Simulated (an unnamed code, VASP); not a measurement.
## Two plane-wave programs on BN

File POSCAR:

```
BN
1.0
    2.5539396017      0.0000000000      0.0000000000
   -1.2769698009      2.2117765748      0.0000000000
    0.0000000000      0.0000000000      4.2268550000
B N
2 2
Direct
    0.6666666667      0.3333333333      0.9997240000
    0.3333333333      0.6666666667      0.4997240000
    0.5793227787      0.2693931696      0.6016177482
    0.3333333333      0.6666666667      0.1252760000
```

The input INCAR.step1:

```
SYSTEM = BN
ALGO = Normal
EDIFF = 1E-4
ENCUT = 520
GGA = PE
ISMEAR = 0
LASPH = .TRUE.
LCHARG = .FALSE.
LREAL = .FALSE.
LWAVE = .TRUE.
NBANDS = 16
NELM = 100
PREC = Accurate
SIGMA = 0.05
```

File INCAR.step2:

```
SYSTEM = BN
ALGO = Normal
EDIFF = 1E-6
ENCUT = 520
ISIF = 2
ISMEAR = 0
ISTART = 1
LASPH = .TRUE.
LCHARG = .TRUE.
LELF = .TRUE.
LMIXTAU = .TRUE.
LREAL = .FALSE.
LVHAR = .TRUE.
LWAVE = .FALSE.
METAGGA = R2SCAN
NBANDS = 16
NELM = 100
PREC = Accurate
SIGMA = 0.05
```

The input KPOINTS:

```
k-points
0
G
  12 12 6
  0 0 0
```

Input for the unnamed code:

```yaml
crystal:
  lattice:
    - [2.5539396017, 0.0, 0.0]
    - [-1.2769698009, 2.2117765748, 0.0]
    - [0.0, 0.0, 4.226855]
  atoms:
    - { symbol: B, position: [0.6666666667, 0.3333333333, 0.999724] }
    - { symbol: B, position: [0.3333333333, 0.6666666667, 0.499724] }
    - { symbol: "N", position: [0.5793227787, 0.2693931696, 0.6016177482] }
    - { symbol: "N", position: [0.3333333333, 0.6666666667, 0.125276] }
basis:
  ecutwfc: 500
kpoints:
  mp_grid: { grid: [12, 12, 6] }
hamiltonian:
  xc: r2scan
scf:
  occupations: { method: gaussian, width: 0.05 }
output:
  forces: true
  stress: true
  eigenvalues: true
```

Alike in both runs: task single point; functional r2SCAN; k mesh 12 × 12 × 6; occupations gaussian, width 0.05 eV; no spin polarisation.

|  | VASP | unnamed code |
| --- | --- | --- |
| version | VASP 6.6.1 | unnamed code |
| potentials or method | VASP PAW PBE potentials, release 64 (B, N) | scalar-relativistic, plane waves, PAW |
| plane-wave cutoff (eV) | 520 | 500 |
| valence electrons in the cell | 16 | 16 |

|  | VASP | unnamed code | unnamed code less VASP |
| --- | --- | --- | --- |
| gap on the k mesh at the Fermi level (eV) | 5.40 | 5.42 | +0.026 |
| least direct gap on the mesh (eV) | 7.80 | 7.81 | +0.009 |
| pressure (GPa) | 4.7 | 3.8 | -0.96 |
| traceless stress, the component that is largest in VASP (GPa) | 8.10 | 7.93 | -0.170 |
| rms of the force components (eV/Å) | 2.343 | 2.345 | +0.0020 |

VASP's potentials were made for PBE, not for r2SCAN. Atom by atom the forces differ by 0.010 eV/Å (rms over components).

Time and hardware:

- unnamed code: 38 s of wall time on 1 thread of an Intel Xeon at 2.5 GHz (Skylake/Cascade Lake), started by `dft run input.yaml --threads 1 --pin off --max-ram 2560MiB --backend cpu --events-out ev --progress --plain --runs-dir out`.

Each run was timed once on a shared host, so it is rough. A time includes anything else that the run computed. The unnamed code was a development build. These times show the scale of the cost.
